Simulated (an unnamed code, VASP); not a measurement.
# One calculation of In, two programs

INCAR

```
  PREC = Accurate
  ENCUT = 520
  EDIFF = 1E-6
  ISMEAR = -1
  SIGMA = 0.1
  LREAL = F
  LASPH = T
  NELM = 60
  ALGO = Normal
  ISIF = 2
  LWAVE = F
  LCHARG = F
  GGA = PS
  NBANDS = 34
```

File KPOINTS:

```
Automatic mesh
0
Gamma
  12 12 4
```

POSCAR

```
In
1.0
    3.3996276998      0.0000000000      0.0000000000
   -1.6998138499      2.9441639514      0.0000000000
    0.0000000000      0.0000000000     11.0377983556
In
4
Direct
    0.0000000000      1.0000000000      0.0000000000
    0.0000000000      1.0000000000      0.5000000000
    0.3333333333      0.6666666667      0.2500000000
    0.6666666667      0.3333333333      0.7500000000
```

Input for the unnamed code:

```yaml
crystal:
  lattice:
    - [3.3996276998, 0.0, 0.0]
    - [-1.6998138499, 2.9441639514, 0.0]
    - [0.0, 0.0, 11.0377983556]
  atoms:
    - { symbol: In, position: [0.0, 1.0, 0.0] }
    - { symbol: In, position: [0.0, 1.0, 0.5] }
    - { symbol: In, position: [0.3333333333, 0.6666666667, 0.25] }
    - { symbol: In, position: [0.6666666667, 0.3333333333, 0.75] }
hamiltonian:
  xc: pbesol
  pseudopotentials:
    kind: paw
    paw:
      In: "pseudopotentials/In.paw"
basis:
  ecutwfc: 420
  fft_grid_basis: typed
kpoints:
  mp_grid: { grid: [12, 12, 4], shift: [0, 0, 0] }
magnetization:
  spin_polarized: false
scf:
  occupations: { method: fermi_dirac, width: 0.1 }
  lower_state_search: "off"
output:
  stress: true
  write_density: true
  write_potential: true
  elf: true
  volumetric_format: npy
```

Alike in both runs: task single point; functional PBEsol; k mesh 12 × 12 × 4; occupations fermi-dirac, width 0.1 eV; no spin polarisation.

|  | VASP | unnamed code |
| --- | --- | --- |
| version | VASP 6.6.1 | unnamed code |
| potentials or method | VASP PAW PBE potentials, release 64 (In_d) | plane waves (420 eV) with PAW, scalar-relativistic |
| plane-wave cutoff (eV) | 520 | 420 |
| valence electrons in the cell | 52 | 52 |

|  | VASP | unnamed code | unnamed code less VASP |
| --- | --- | --- | --- |
| pressure (GPa) | -2.8 | -2.8 | +0.05 |

VASP's potentials were made for PBE, not for PBEsol, and the unnamed code warns of the same on its side.

Time and hardware:

- unnamed code: 8.4 s of wall time on 2 threads of an Arm Neoverse V2, started by `dft run input.yaml --threads 2 --pin off --max-ram 5120MiB --backend cpu --events-out ev --progress --plain --runs-dir out`.

Each run was timed once on a host shared with other jobs, which can slow it. A time includes anything else that the run computed. The unnamed code was a development build. These times show the scale of the cost.
